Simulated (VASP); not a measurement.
MnO2:

```
Mn O
1.0
     4.40042    0.00000    0.00000
     0.00000    4.40042    0.00000
     0.00000    0.00000    2.86708
Mn O
2 4
Direct
  0.50000 0.50000 0.50000
  0.00000 0.00000 0.00000
  0.80492 0.19508 0.50000
  0.69508 0.69508 0.00000
  0.19508 0.80492 0.50000
  0.30492 0.30492 0.00000
```

Program: VASP 6.6.1. Alike in all runs: task single point; potentials or basis VASP PAW PBE potentials, release 64 (Mn_pv, O); cell as given; k mesh 6 × 6 × 9; cutoff (eV) 520; smearing fermi-dirac 0.05 eV.

Problem. Order these runs on this cell by their pressure, lowest first.
A. level PBE; spin collinear, antiferromagnetic start
B. level r2SCAN; spin collinear, ferromagnetic start
C. level PBEsol; spin collinear, ferromagnetic start
D. level PBE; spin off

Solution. D (-4.9 GPa), C (-2.2 GPa), B (0.3 GPa), A (3.9 GPa).

Caveats: the PAW data sets were made with another functional, which shifts forces and pressure a little (at least some runs); the run started ferromagnetic, and an antiferromagnetic order may lie lower in energy (at least some runs); the cell stands under pressure (at least some runs); the stress differs along the axes, from -8 to -3 GPa (at least some runs).

Timing: 4 timed runs behind this (inputs of 6 atoms) needed 1.7 to 8.1 min of wall time each, on one MPI rank of various Intel Xeon processors. The hosts were shared, so the times are rough.
